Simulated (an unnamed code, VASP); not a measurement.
One calculation of ZrH, two programs

```xyz
4
Lattice="3.2428 0.0000 0.0000 0.0000 3.2428 0.0000 0.0000 0.0000 4.9480" Properties=species:S:1:pos:R:3 pbc="T T T"
Zr    0.0000    1.6214    0.0000
Zr    1.6214    0.0000    2.4740
H     0.0000    0.0000    3.7110
H     0.0000    0.0000    1.2370
```

Alike in both runs: task relaxation of cell and atoms; functional PBEsol; k mesh 14 × 14 × 8; occupations gaussian, width 0.1 eV; no spin polarisation.

```csv
,VASP,unnamed code
version,VASP 6.6.1,unnamed code
potentials or method,"VASP PAW PBE potentials, release 64 (Zr_sv, H), cutoff 600 eV","scalar-relativistic, plane waves, PAW"
valence electrons in the cell,26,26
```

The unnamed code gave:

* gap on the k mesh at the Fermi level, each at its own relaxed structure (eV): none
* relaxed volume (Å³/atom): 12.70
* relaxed cell length with the largest relative difference (Å): 4.991

**Question.** Which values does VASP return?

**Answer.** gap on the k mesh at the Fermi level, each at its own relaxed structure (eV): none; relaxed volume (Å³/atom): 12.71; relaxed cell length with the largest relative difference (Å): 4.992.

VASP's potentials were made for PBE, not for PBEsol. A gap of «none» marks a metal or a gap that the smearing closes.

Cost of the runs:

|  | VASP | unnamed code |
| --- | --- | --- |
| wall time | not given | 42 s |
| run on | 1 core | 1 thread |
| processor | virtual AMD Turin | Arm Neoverse V2 |
| launch command | `mpirun -np 1 vasp_std > vasp.out` | `dft run input.yaml --threads 1 --pin off --max-ram 2560MiB --backend cpu --events-out ev --progress --plain --runs-dir out` |

Each run was timed once on a shared host, so it is rough. The unnamed code's time covers its whole relaxation, of 5 steps. The unnamed code was a development build. These times show the scale of the cost.
